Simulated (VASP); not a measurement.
# AlN in VASP: single point with PBE

Aim: the single point of AlN with PBE.

Everything below comes from runs of VASP 6.6.1. Logs are shortened: lines on timing, memory, paths and dates and some standing lists are left out, and cuts for length are marked.

### 1 The cell of the first run

The cell holds a slab with vacuum, 24 atoms: a = 5.014 Å, b = 5.423 Å, c = 21.827 Å, α = 90.00°, β = 90.00°, γ = 90.00°.

### 2 Single point, PBE

Contents of INCAR:

```
SYSTEM = AlN
PREC = Accurate
ENCUT = 520
EDIFF = 1E-6
ISMEAR = 0
SIGMA = 0.03
LREAL = .False.
LASPH = .True.
NELM = 120
ALGO = Normal
ISIF = 2
LWAVE = .False.
LCHARG = .False.
LDIPOL = .True.
IDIPOL = 3
DIPOL = 0.5 0.5 0.500
GGA = PE
NBANDS = 66
GGA_COMPAT = .False.
NELMDL = -8
```

Contents of KPOINTS:

```
regular mesh
0
Gamma
  6 6 1
  0 0 0
```

Contents of POSCAR:

```
AlN
1.0
    5.0135379221      0.0000000000      0.0000000000
    0.0000000000      5.4229547042      0.0000000000
    0.0000000000      0.0000000000     21.8273609125
Al N
12 12
Direct
   -0.0160525256      0.6355522862      0.3298437309
    0.4839474744      0.3644477138      0.3298437309
    0.0056686947      0.1644125496      0.3901117073
    0.5056686947      0.8355874504      0.3901117073
    0.0039134487      0.6655345096      0.4648369850
    0.5039134487      0.3344654904      0.4648369850
    0.0039133991      0.1655344979      0.5351630066
    0.5039133991      0.8344655021      0.5351630066
    0.0056686050      0.6644125817      0.6098882866
    0.5056686050      0.3355874183      0.6098882866
   -0.0160527111      0.1355522441      0.6701562632
    0.4839472889      0.8644477559      0.6701562632
    0.6294632774      0.6671559404      0.3212365676
    0.1294632774      0.3328440596      0.3212365676
    0.6243268803      0.1665846246      0.3920913793
    0.1243268803      0.8334153754      0.3920913793
    0.6216805591      0.6684550008      0.4638576785
    0.1216805591      0.3315449992      0.4638576785
    0.6216805253      0.1684549848      0.5361423248
    0.1216805253      0.8315450152      0.5361423248
    0.6243267781      0.6665846545      0.6079086266
    0.1243267781      0.3334153455      0.6079086266
    0.6294630691      0.1671559558      0.6787634434
    0.1294630691      0.8328440442      0.6787634434
```

Potentials or basis: VASP PAW PBE potentials, release 64 (Al, N).

Command:

```
> cat potpaw_PBE.64/Al/POTCAR potpaw_PBE.64/N/POTCAR > POTCAR
> mpirun -np 1 vasp_std > vasp.out
```

OUTCAR:

```text
SYSTEM = AlN
   PREC = Accurate
   ENCUT = 520
   EDIFF = 1E-6
   ISMEAR = 0
   LREAL = .False.
   LASPH = .True.
   NELM = 120
   ISIF = 2
   GGA = PE
   NELMDL = -8

 ion  position               nearest neighbor table
   1  0.984  0.636  0.330-  13 1.80  14 1.81  16 1.87   3 2.88   2 2.91   2 2.91   4 2.94   5 2.95
                             4 3.12   3 3.16
   2  0.484  0.364  0.330-  14 1.80  13 1.81  15 1.87   4 2.88   1 2.91   1 2.91   3 2.94   6 2.95
                             3 3.12   4 3.16
   3  0.006  0.164  0.390-  14 1.87  16 1.89  15 1.91  18 1.94   1 2.88   2 2.94   4 3.08   4 3.08
                             2 3.12   6 3.12   6 3.14   1 3.16   5 3.16   7 3.17   5 3.17
   4  0.506  0.836  0.390-  13 1.87  15 1.89  16 1.91  17 1.94   2 2.88   1 2.94   3 3.08   3 3.08
                             1 3.12   5 3.12   5 3.14   2 3.16   6 3.16   8 3.17   6 3.17
   5  0.004  0.666  0.465-  20 1.89  18 1.91  17 1.92  16 1.93   1 2.95   8 3.08   8 3.08   6 3.08
                             6 3.08   7 3.12   7 3.12   4 3.12   4 3.14   3 3.16   9 3.17   3 3.17
   6  0.504  0.334  0.465-  19 1.89  17 1.91  18 1.92  15 1.93   2 2.95   7 3.08   7 3.08   5 3.08
                             5 3.08   8 3.12   8 3.12   3 3.12   3 3.14   4 3.16  10 3.17   4 3.17
   7  0.004  0.166  0.535-  18 1.89  20 1.91  19 1.92  22 1.93  11 2.95   6 3.08   6 3.08   8 3.08
                             8 3.08   5 3.12   5 3.12  10 3.12  10 3.14   9 3.16   3 3.17   9 3.17
   8  0.504  0.834  0.535-  17 1.89  19 1.91  20 1.92  21 1.93  12 2.95   5 3.08   5 3.08   7 3.08
                             7 3.08   6 3.12   6 3.12   9 3.12   9 3.14  10 3.16   4 3.17  10 3.17
   9  0.006  0.664  0.610-  24 1.87  22 1.89  21 1.91  20 1.94  11 2.88  12 2.94  10 3.08  10 3.08
[... 5 lines left out ...]
  12  0.484  0.864  0.670-  24 1.80  23 1.81  21 1.87  10 2.88  11 2.91  11 2.91   9 2.94   8 2.95
                             9 3.12  10 3.16
  13  0.629  0.667  0.321-   1 1.80   2 1.81   4 1.87
  14  0.129  0.333  0.321-   2 1.80   1 1.81   3 1.87
  15  0.624  0.167  0.392-   2 1.87   4 1.89   3 1.91   6 1.93
  16  0.124  0.833  0.392-   1 1.87   3 1.89   4 1.91   5 1.93
  17  0.622  0.668  0.464-   8 1.89   6 1.91   5 1.92   4 1.94
  18  0.122  0.332  0.464-   7 1.89   5 1.91   6 1.92   3 1.94
  19  0.622  0.168  0.536-   6 1.89   8 1.91   7 1.92  10 1.94
  20  0.122  0.832  0.536-   5 1.89   7 1.91   8 1.92   9 1.94
  21  0.624  0.667  0.608-  12 1.87  10 1.89   9 1.91   8 1.93
  22  0.124  0.333  0.608-  11 1.87   9 1.89  10 1.91   7 1.93
  23  0.629  0.167  0.679-  11 1.80  12 1.81  10 1.87
  24  0.129  0.833  0.679-  12 1.80  11 1.81   9 1.87

  LATTYP: Found a simple orthorhombic cell.
 ALAT       =     5.0135379221
 B/A-ratio  =     1.0816622490
 C/A-ratio  =     4.3536842150

  Lattice vectors:

 A1 = (   5.0135379221,   0.0000000000,   0.0000000000)
 A2 = (   0.0000000000,   5.4229547042,   0.0000000000)
 A3 = (   0.0000000000,   0.0000000000,  21.8273609125)

Analysis of symmetry for initial positions (statically):
=====================================================================
 Subroutine PRICEL returns:
 Original cell was already a primitive cell.

 Routine SETGRP: Setting up the symmetry group for a
 simple orthorhombic supercell.

 Subroutine GETGRP returns: Found  4 space group operations
 (whereof  1 operations were pure point group operations)
 out of a pool of  8 trial point group operations.

The static configuration has the point symmetry C_1 .
 The point group associated with its full space group is C_2v.

Analysis of symmetry for dynamics (positions and initial velocities):
=====================================================================
 Subroutine PRICEL returns:
 Original cell was already a primitive cell.

 Routine SETGRP: Setting up the symmetry group for a
 simple orthorhombic supercell.

 Subroutine GETGRP returns: Found  4 space group operations
 (whereof  1 operations were pure point group operations)
 out of a pool of  8 trial point group operations.

The dynamic configuration has the point symmetry C_1 .
 The point group associated with its full space group is C_2v.

 Subroutine INISYM returns: Found  4 space group operations
 (whereof  1 operations are pure point group operations),
 and found     1 'primitive' translations

----------------------------------------------------------------------------------------

                                     Primitive cell

  volume of cell :     593.4464

  direct lattice vectors                    reciprocal lattice vectors
     5.013537922  0.000000000  0.000000000     0.199459945  0.000000000  0.000000000
     0.000000000  5.422954704  0.000000000     0.000000000  0.184401319  0.000000000
     0.000000000  0.000000000 21.827360913     0.000000000  0.000000000  0.045814059

  length of vectors
[... 78 lines left out ...]

 Found     16 irreducible k-points:

 Following reciprocal coordinates:
            Coordinates               Weight
  0.000000  0.000000  0.000000      1.000000
  0.166667  0.000000  0.000000      2.000000
  0.333333  0.000000  0.000000      2.000000
  0.500000  0.000000  0.000000      1.000000
  0.000000  0.166667  0.000000      2.000000
  0.166667  0.166667  0.000000      4.000000
[... 8 lines left out ...]
  0.333333  0.500000  0.000000      2.000000
  0.500000  0.500000  0.000000      1.000000
   k-points           NKPTS =     16   k-points in BZ     NKDIM =     16   number of bands    NBANDS=     66
   number of dos      NEDOS =    301   number of ions     NIONS =     24
   total plane-waves  NPLWV = 259200
   dimension x,y,z NGX =    40 NGY =   40 NGZ =  162
   dimension x,y,z NGXF=    80 NGYF=   80 NGZF=  324
   ions per type =              12  12
   NGX,Y,Z   is equivalent  to a cutoff of  13.26, 12.26, 12.34 a.u.
   NGXF,Y,Z  is equivalent  to a cutoff of  26.53, 24.52, 24.68 a.u.
 SYSTEM =  AlN
   PREC   = accura    normal or accurate (medium, high low for compatibility)
   ISTART =      0    job   : 0-new  1-cont  2-samecut
   ICHARG =      2    charge: 1-file 2-atom 10-const
   ISPIN  =      1    spin polarized calculation?
   LNONCOLLINEAR =      F non collinear calculations
   LSORBIT =      F    spin-orbit coupling
   LASPH  =      T    aspherical Exc in radial PAW
   ENCUT  =  520.0 eV  38.22 Ry    6.18 a.u.   9.32 10.08 40.58*2*pi/ulx,y,z
   NELM   =    120;   NELMIN=  2; NELMDL= -8     # of ELM steps
   EDIFF  = 0.1E-05   stopping-criterion for ELM
   LREAL  =      F    real-space projection
   EDIFFG = 0.1E-04   stopping-criterion for IOM
   NSW    =      0    number of steps for IOM
   IBRION =     -1    ionic relax: 0-MD 1-quasi-New 2-CG
   NFREE  =      0    steps in history (QN), initial steepest desc. (CG)
   ISIF   =      2    stress and relaxation
   ISYM   =      2    0-nonsym 1-usesym 2-fastsym
   POTIM  = 0.5000    time-step for ionic-motion
   TEBEG  =    0.0;   TEEND  =   0.0 temperature during run
   PSTRESS=    0.0 pullay stress
   NELECT =      96.0000    total number of electrons
   NUPDOWN=      -1.0000    fix difference up-down
   EMIN   =  10.00;   EMAX   =-10.00  energy-range for DOS
   EFERMI =   0.00;   METHOD = LEGACY
   ISMEAR =     0;   SIGMA  =   0.03  broadening in eV -4-tet -1-fermi 0-gaus
   EFERMI_NEDOS =   21; number of points for ismear=-14 and -15
   IALGO  =     38    algorithm
   IMIX   =      4    mixing-type and parameters
     AMIX     =   0.40;   BMIX     =  1.00
     AMIX_MAG =   1.60;   BMIX_MAG =  1.00
  volume/ion in A,a.u.               =      24.73       166.87
  Fermi-wavevector in a.u.,A,eV,Ry     =   0.892013  1.685661 10.825993  0.795688
  Thomas-Fermi vector in A             =   2.013908
   LORBIT       =      0    0 simple, 1 ext, 2 COOP (PROOUT), +10 PAW based schemes
   GGA     = PE    functional components
   LHFCALC =     F    Hartree Fock is set to
   AEXX    =    0.0000 exact exchange contribution
   IVDW    =     0    specifies the selected vdW correction
   LEPSILON=     F    determine dielectric tensor
   LRPA    =     F    only Hartree local field effects (RPA)
 non-spin polarized calculation
 Gauss-broadening in eV      SIGMA  =   0.03
  energy-cutoff  :      520.00
  volume of cell :      593.45
 maximum number of plane-waves:     16028
 NGX is ok and might be reduce to    40
   NGX = 19   NGY = 21   NGZ = 81

 dipolmoment           0.000000      0.000000      0.000000 electrons x Angstroem

 number of electron      95.9999998 magnetization

 dipolmoment           0.000000      0.000000     -0.000002 electrons x Angstroem

 Free energy of the ion-electron system (eV)
  ---------------------------------------------------
  ext. energy  EPLUGINS =         0.00000000
  ---------------------------------------------------
  free energy    TOTEN  =      -171.13780657 eV

  energy without entropy =     -171.13780657  energy(sigma->0) =     -171.13780657

 E-fermi :  -0.5252     XC(G=0):  -5.3644

 val. band max:       -0.6954745080   @ k =   0.0000   0.0000   0.0000
 cond. band min:       2.2627372362   @ k =   0.0000   0.0000   0.0000
 fundamental gap:      2.9582117442
 Fermi energy:        -0.5251671729

 k-point     1 :       0.0000    0.0000    0.0000
  band No.  band energies     occupation
      1     -15.7340      2.00000
      2     -15.1898      2.00000
      3     -14.2718      2.00000
      4     -13.9184      2.00000
      5     -13.8027      2.00000
      6     -13.5231      2.00000
[... 997 lines left out ...]
     59       5.5171      0.00000
     60       5.5171      0.00000
 [bands above 60 left out]

------------------------ aborting loop because EDIFF is reached ----------------------------------------

 vacuum level on the upper side and lower side of the slab       (xc-potential included)        -0.152        -0.152

  FORCE on cell =-STRESS in cart. coord.  units (eV):
  Direction    XX          YY          ZZ          XY          YZ          ZX
  --------------------------------------------------------------------------------------
  -------------------------------------------------------------------------------------
  Total        3.0395326      2.9498129     -0.2704528      0.0000000      0.0000000      0.0000000
  in kB        8.2060824      7.9638585     -0.7301643      0.0000000      0.0000000      0.0000000
  external PRESSURE =       5.1465922 kB  Pullay stress =       0.0000000 kB

 VOLUME and BASIS-vectors are now :
 -----------------------------------------------------------------------------
  energy-cutoff  :      520.00
  volume of cell :      593.45
      direct lattice vectors                 reciprocal lattice vectors
     5.013537922  0.000000000  0.000000000     0.199459945  0.000000000  0.000000000
     0.000000000  5.422954704  0.000000000     0.000000000  0.184401319  0.000000000
     0.000000000  0.000000000 21.827360913     0.000000000  0.000000000  0.045814059

 POSITION                                       TOTAL-FORCE (eV/Angst)
 -----------------------------------------------------------------------------------
      4.93306      3.44657      7.19962         0.000014      0.000790      0.002813
      2.42629      1.97638      7.19962         0.000014     -0.000790      0.002813
      0.02842      0.89160      8.51511        -0.004779     -0.001361     -0.006530
      2.53519      4.53135      8.51511        -0.004779      0.001361     -0.006530
      0.01962      3.60916     10.14616         0.001033      0.004474     -0.006662
      2.52639      1.81379     10.14616         0.001033     -0.004474     -0.006662
[... 16 lines left out ...]
      3.15584      0.90648     14.81561        -0.004386      0.007423     -0.003636
      0.64907      4.51648     14.81561        -0.004386     -0.007423     -0.003636
 -----------------------------------------------------------------------------------
    total drift:                               -0.000857     -0.000163     -0.000681

  FREE ENERGIE OF THE ION-ELECTRON SYSTEM (eV)
  ---------------------------------------------------
  free  energy   TOTEN  =      -171.1378065727 eV

  energy  without entropy=     -171.1378065727  energy(sigma->0) =     -171.13780657

 vacuum level on the upper side and lower side of the slab         5.019         5.019
```

It took 46 min on 1 thread of Intel Xeon 8259CL, shared host; peak memory 0.83 GiB.

Results:

```yaml
Free_energy: -171.1378 eV
Largest_force: 0.012 eV/Å
Band_gap_on_the_k_mesh: 2.96 eV
```

Forces on the atoms (eV/Å):
```
Al   0.000  0.001  0.003
Al   0.000 -0.001  0.003
Al  -0.005 -0.001 -0.007
Al  -0.005  0.001 -0.007
Al   0.001  0.004 -0.007
Al   0.001 -0.004 -0.007
Al   0.001  0.004  0.007
Al   0.001 -0.004  0.007
Al  -0.005 -0.001  0.007
Al  -0.005  0.001  0.007
Al   0.000  0.001 -0.003
Al   0.000 -0.001 -0.003
N   -0.004  0.007  0.004
N   -0.004 -0.007  0.004
N    0.006 -0.004  0.010
N    0.006  0.004  0.010
N    0.002 -0.001  0.005
N    0.002  0.001  0.005
N    0.002 -0.001 -0.005
N    0.002  0.001 -0.005
N    0.006 -0.004 -0.010
N    0.006  0.004 -0.010
N   -0.004  0.007 -0.004
N   -0.004 -0.007 -0.004
```

Levels at points of the mesh, in eV from the valence-band top:
```tsv
k point	band 46	band 47	band 48	band 49	band 50	band 51
(0.00, 0.00, 0.00)	-0.15	-0.10	0.00	2.96	3.47	4.24
(0.50, 0.00, 0.00)	-0.21	-0.19	-0.19	4.19	4.19	4.23
(0.00, 0.50, 0.00)	-0.23	-0.19	-0.19	4.18	4.18	4.30
(0.50, 0.50, 0.00)	-0.30	-0.30	-0.30	4.23	4.23	4.23
```
